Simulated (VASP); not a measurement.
# InP (F-43m) in VASP: single point with PBE

Aim: the single point of InP with PBE.

Everything below comes from runs of VASP 6.6.1. Logs are shortened: lines on timing, memory, paths and dates and some standing lists are left out, and cuts for length are marked.

**1. The cell of the first run**

It takes space group F-43m (No. 216, cubic). Conventional cell: a = 5.960 Å, b = 5.960 Å, c = 5.960 Å, α = 90.00°, β = 90.00°, γ = 90.00°. In (site symmetry -43m) has 4 P at 2.58 Å within 3.4 Å. P (site symmetry -43m) has 4 In at 2.58 Å within 3.4 Å.

**2. Single point, PBE**

INCAR reads:

```
SYSTEM = InP
  PREC = Accurate
  ENCUT = 500
  EDIFF = 1E-6
  ISMEAR = -5
  SIGMA = 0.02
  LREAL = .False.
  LASPH = .True.
  NELM = 120
  ALGO = Normal
  ISIF = 2
  LWAVE = .False.
  LCHARG = .True.
  GGA = PE
  LELF = .True.
  LVHAR = .True.
  NBANDS = 16
  GGA_COMPAT = .False.
```

KPOINTS reads:

```
Automatic mesh
0
Gamma
  10 10 10
  0 0 0
```

POSCAR reads:

```
InP
1.0
    0.0000000000      2.9798940222      2.9798940222
    2.9798940222      0.0000000000      2.9798940222
    2.9798940222      2.9798940222      0.0000000000
In P
1 1
Direct
    0.0000000000      0.0000000000      0.0000000000
    0.7500000000      0.7500000000      0.7500000000
```

Potentials or basis: VASP PAW PBE potentials, release 64 (In_d, P).

Started as:

```
cat potpaw_PBE.64/In_d/POTCAR potpaw_PBE.64/P/POTCAR > POTCAR
mpirun -np 1 vasp_std > vasp.out
```

OUTCAR:

```text
SYSTEM = InP
   PREC = Accurate
   ENCUT = 500
   EDIFF = 1E-6
   ISMEAR = -5
   LREAL = .False.
   LASPH = .True.
   NELM = 120
   ISIF = 2
   GGA = PE

 ion  position               nearest neighbor table
   1  0.000  0.000  0.000-   2 2.58   2 2.58   2 2.58   2 2.58
   2  0.750  0.750  0.750-   1 2.58   1 2.58   1 2.58   1 2.58

  LATTYP: Found a face centered cubic cell.
 ALAT       =     5.9597880444

  Lattice vectors:

 A1 = (   0.0000000000,   2.9798940222,   2.9798940222)
 A2 = (   2.9798940222,   0.0000000000,   2.9798940222)
 A3 = (   2.9798940222,   2.9798940222,   0.0000000000)

Analysis of symmetry for initial positions (statically):
=====================================================================
 Subroutine PRICEL returns:
 Original cell was already a primitive cell.

 Routine SETGRP: Setting up the symmetry group for a
 face centered cubic supercell.

 Subroutine GETGRP returns: Found 24 space group operations
 (whereof 24 operations were pure point group operations)
 out of a pool of 48 trial point group operations.

The static configuration has the point symmetry T_d .

Analysis of symmetry for dynamics (positions and initial velocities):
=====================================================================
 Subroutine PRICEL returns:
 Original cell was already a primitive cell.

 Routine SETGRP: Setting up the symmetry group for a
 face centered cubic supercell.

 Subroutine GETGRP returns: Found 24 space group operations
 (whereof 24 operations were pure point group operations)
 out of a pool of 48 trial point group operations.

The dynamic configuration has the point symmetry T_d .

 Subroutine INISYM returns: Found 24 space group operations
 (whereof 24 operations are pure point group operations),
 and found     1 'primitive' translations

----------------------------------------------------------------------------------------

                                     Primitive cell

  volume of cell :      52.9215

  direct lattice vectors                    reciprocal lattice vectors
     0.000000000  2.979894022  2.979894022    -0.167791202  0.167791202  0.167791202
     2.979894022  0.000000000  2.979894022     0.167791202 -0.167791202  0.167791202
     2.979894022  2.979894022  0.000000000     0.167791202  0.167791202 -0.167791202

  length of vectors
     4.214206541  4.214206541  4.214206541     0.290622887  0.290622887  0.290622887

  position of ions in fractional coordinates (direct lattice)
     0.000000000  0.000000000  0.000000000
     0.750000000  0.750000000  0.750000000

  ion indices of the primitive-cell ions
   primitive index   ion index
                 1           1
                 2           2

----------------------------------------------------------------------------------------

 KPOINTS: Automatic mesh

Automatic generation of k-mesh.
 Grid dimensions read from file:
 generate k-points for:   10   10   10

 Generating k-lattice:

  Cartesian coordinates                     Fractional coordinates (reciprocal lattice)
    -0.016779120  0.016779120  0.016779120     0.100000000  0.000000000  0.000000000
     0.016779120 -0.016779120  0.016779120     0.000000000  0.100000000  0.000000000
     0.016779120  0.016779120 -0.016779120     0.000000000  0.000000000  0.100000000

  Length of vectors
     0.029062289  0.029062289  0.029062289

  Shift w.r.t. Gamma in fractional coordinates (k-lattice)
     0.000000000  0.000000000  0.000000000

 TETIRR: Found    148 inequivalent tetrahedra from     6000

 Subroutine IBZKPT returns following result:
 ===========================================

 Found     47 irreducible k-points:

 Following reciprocal coordinates:
            Coordinates               Weight
  0.000000  0.000000  0.000000      1.000000
  0.100000  0.000000  0.000000      8.000000
  0.200000  0.000000  0.000000      8.000000
  0.300000  0.000000  0.000000      8.000000
  0.400000  0.000000  0.000000      8.000000
  0.500000  0.000000  0.000000      4.000000
[... 16 lines left out ...]
  0.300000  0.300000  0.000000      6.000000
  0.400000  0.300000  0.000000     24.000000
 [... further k-points ...]
   k-points           NKPTS =     47   k-points in BZ     NKDIM =     47   number of bands    NBANDS=     16
   number of dos      NEDOS =    301   number of ions     NIONS =      2
   total plane-waves  NPLWV =  32768
   dimension x,y,z NGX =    32 NGY =   32 NGZ =   32
   dimension x,y,z NGXF=    64 NGYF=   64 NGZF=   64
   ions per type =               1   1
   NGX,Y,Z   is equivalent  to a cutoff of  12.62, 12.62, 12.62 a.u.
   NGXF,Y,Z  is equivalent  to a cutoff of  25.25, 25.25, 25.25 a.u.
 SYSTEM =  InP
   PREC   = accura    normal or accurate (medium, high low for compatibility)
   ISTART =      0    job   : 0-new  1-cont  2-samecut
   ICHARG =      2    charge: 1-file 2-atom 10-const
   ISPIN  =      1    spin polarized calculation?
   LNONCOLLINEAR =      F non collinear calculations
   LSORBIT =      F    spin-orbit coupling
   LASPH  =      T    aspherical Exc in radial PAW
   ENCUT  =  500.0 eV  36.75 Ry    6.06 a.u.   7.68  7.68  7.68*2*pi/ulx,y,z
   NELM   =    120;   NELMIN=  2; NELMDL= -5     # of ELM steps
   EDIFF  = 0.1E-05   stopping-criterion for ELM
   LREAL  =      F    real-space projection
   EDIFFG = 0.1E-04   stopping-criterion for IOM
   NSW    =      0    number of steps for IOM
   IBRION =     -1    ionic relax: 0-MD 1-quasi-New 2-CG
   NFREE  =      0    steps in history (QN), initial steepest desc. (CG)
   ISIF   =      2    stress and relaxation
   ISYM   =      2    0-nonsym 1-usesym 2-fastsym
   POTIM  = 0.5000    time-step for ionic-motion
   TEBEG  =    0.0;   TEEND  =   0.0 temperature during run
   PSTRESS=    0.0 pullay stress
   NELECT =      18.0000    total number of electrons
   NUPDOWN=      -1.0000    fix difference up-down
   EMIN   =  10.00;   EMAX   =-10.00  energy-range for DOS
   EFERMI =   0.00;   METHOD = LEGACY
   ISMEAR =    -5;   SIGMA  =   0.02  broadening in eV -4-tet -1-fermi 0-gaus
   EFERMI_NEDOS =   21; number of points for ismear=-14 and -15
   IALGO  =     38    algorithm
   IMIX   =      4    mixing-type and parameters
     AMIX     =   0.40;   BMIX     =  1.00
     AMIX_MAG =   1.60;   BMIX_MAG =  1.00
  volume/ion in A,a.u.               =      26.46       178.57
  Fermi-wavevector in a.u.,A,eV,Ry     =   1.142760  2.159502 17.767839  1.305899
  Thomas-Fermi vector in A             =   2.279457
   LORBIT       =      0    0 simple, 1 ext, 2 COOP (PROOUT), +10 PAW based schemes
   GGA     = PE    functional components
   LHFCALC =     F    Hartree Fock is set to
   AEXX    =    0.0000 exact exchange contribution
   IVDW    =     0    specifies the selected vdW correction
   LEPSILON=     F    determine dielectric tensor
   LRPA    =     F    only Hartree local field effects (RPA)
 non-spin polarized calculation
 Fermi weights with tetrahedron method with Bloechl corrections
  energy-cutoff  :      500.00
  volume of cell :       52.92
 maximum number of plane-waves:      1363
   NGX = 15   NGY = 15   NGZ = 15

 number of electron      18.0000005 magnetization

 Free energy of the ion-electron system (eV)
  ---------------------------------------------------
  ext. energy  EPLUGINS =         0.00000000
  ---------------------------------------------------
  free energy    TOTEN  =        -8.40804627 eV

  energy without entropy =       -8.40804627  energy(sigma->0) =       -8.40804627

 E-fermi :   4.7101     XC(G=0):  -9.0630

 val. band max:        4.6544121832   @ k =   0.0000   0.0000   0.0000
 cond. band min:       5.0929253856   @ k =   0.0000   0.0000   0.0000
 fundamental gap:      0.4385132024
 Fermi energy:         4.7100889038

 k-point     1 :       0.0000    0.0000    0.0000
  band No.  band energies     occupation
      1      -9.4397      2.00000
      2      -9.4397      2.00000
      3      -9.4397      2.00000
      4      -9.3112      2.00000
      5      -9.3112      2.00000
      6      -6.5312      2.00000
[... 8 lines left out ...]
     15      14.0234      0.00000
     16      14.0235      0.00000

 k-point     2 :       0.1000    0.0000    0.0000
  band No.  band energies     occupation
      1      -9.4496      2.00000
      2      -9.4356      2.00000
      3      -9.4356      2.00000
      4      -9.3112      2.00000
      5      -9.3112      2.00000
      6      -6.4254      2.00000
[... 8 lines left out ...]
     15      13.5603      0.00000
     16      13.5603      0.00000

 k-point     3 :       0.2000    0.0000    0.0000
  band No.  band energies     occupation
      1      -9.4748      2.00000
      2      -9.4256      2.00000
      3      -9.4256      2.00000
      4      -9.3102      2.00000
      5      -9.3102      2.00000
      6      -6.1215      2.00000
[... 8 lines left out ...]
     15      13.1581      0.00000
     16      13.9034      0.00000

 k-point     4 :       0.3000    0.0000    0.0000
  band No.  band energies     occupation
      1      -9.5047      2.00000
      2      -9.4152      2.00000
      3      -9.4152      2.00000
      4      -9.3069      2.00000
      5      -9.3069      2.00000
      6      -5.6694      2.00000
[... 8 lines left out ...]
     15      13.4271      0.00000
     16      13.5025      0.00000
[... 324 lines left out ...]
 k-point    22 :      -0.2000    0.2000    0.0000
  band No.  band energies     occupation
      1      -9.5138      2.00000
      2      -9.4085      2.00000
      3      -9.4069      2.00000
      4      -9.3149      2.00000
      5      -9.3040      2.00000
      6      -5.5153      2.00000
[... 8 lines left out ...]
     15      14.7260      0.00000
     16      15.7341      0.00000

 k-point    23 :       0.3000    0.3000    0.0000
  band No.  band energies     occupation
      1      -9.5474      2.00000
      2      -9.3832      2.00000
      3      -9.3832      2.00000
      4      -9.3366      2.00000
      5      -9.2919      2.00000
      6      -5.3783      2.00000
[... 8 lines left out ...]
     15      14.7813      0.00000
     16      17.2403      0.00000

 k-point    24 :       0.4000    0.3000    0.0000
  band No.  band energies     occupation
      1      -9.5640      2.00000
      2      -9.3754      2.00000
      3      -9.3727      2.00000
      4      -9.3395      2.00000
      5      -9.2889      2.00000
      6      -4.9983      2.00000
[... 8 lines left out ...]
     15      15.1843      0.00000
     16      17.0900      0.00000

 [... further k-points ...]
[... 5 lines left out ...]
  --------------------------------------------------------------------------------------
  -------------------------------------------------------------------------------------
  Total       -0.0188861     -0.0188861     -0.0188861     -0.0000000      0.0000000     -0.0000000
  in kB       -0.5717685     -0.5717685     -0.5717685     -0.0000000      0.0000000     -0.0000000
  external PRESSURE =      -0.5717685 kB  Pullay stress =       0.0000000 kB

 VOLUME and BASIS-vectors are now :
 -----------------------------------------------------------------------------
  energy-cutoff  :      500.00
  volume of cell :       52.92
      direct lattice vectors                 reciprocal lattice vectors
     0.000000000  2.979894022  2.979894022    -0.167791202  0.167791202  0.167791202
     2.979894022  0.000000000  2.979894022     0.167791202 -0.167791202  0.167791202
     2.979894022  2.979894022  0.000000000     0.167791202  0.167791202 -0.167791202

 POSITION                                       TOTAL-FORCE (eV/Angst)
 -----------------------------------------------------------------------------------
      0.00000      0.00000      0.00000        -0.000000      0.000000     -0.000000
      4.46984      4.46984      4.46984         0.000000     -0.000000      0.000000
 -----------------------------------------------------------------------------------
    total drift:                                0.000000      0.000000      0.000000

  FREE ENERGIE OF THE ION-ELECTRON SYSTEM (eV)
  ---------------------------------------------------
  free  energy   TOTEN  =        -8.4080462669 eV

  energy  without entropy=       -8.4080462669  energy(sigma->0) =       -8.40804627
```

It took 54 s on 1 thread of Intel Xeon 8481C, shared host; peak memory 0.19 GiB.

Results:

```yaml
Free_energy: -8.4080 eV
Pressure: -0.1 GPa
Band_gap_on_the_k_mesh: 0.44 eV
```

Levels at points of the mesh, in eV from the valence-band top:
```csv
k point,band 7,band 8,band 9,band 10,band 11,band 12
"(0.00, 0.00, 0.00)",0.00,0.00,0.00,0.44,4.09,4.09
"(0.50, 0.00, 0.00)",-5.47,-0.90,-0.90,1.38,4.80,4.80
"(0.50, 0.50, 0.00)",-5.54,-2.16,-2.16,1.85,2.26,8.91
```

Caveat: semilocal functionals underestimate gaps, and a narrow one can read as zero; spin-orbit coupling is left out, which moves the levels of the heavy elements.
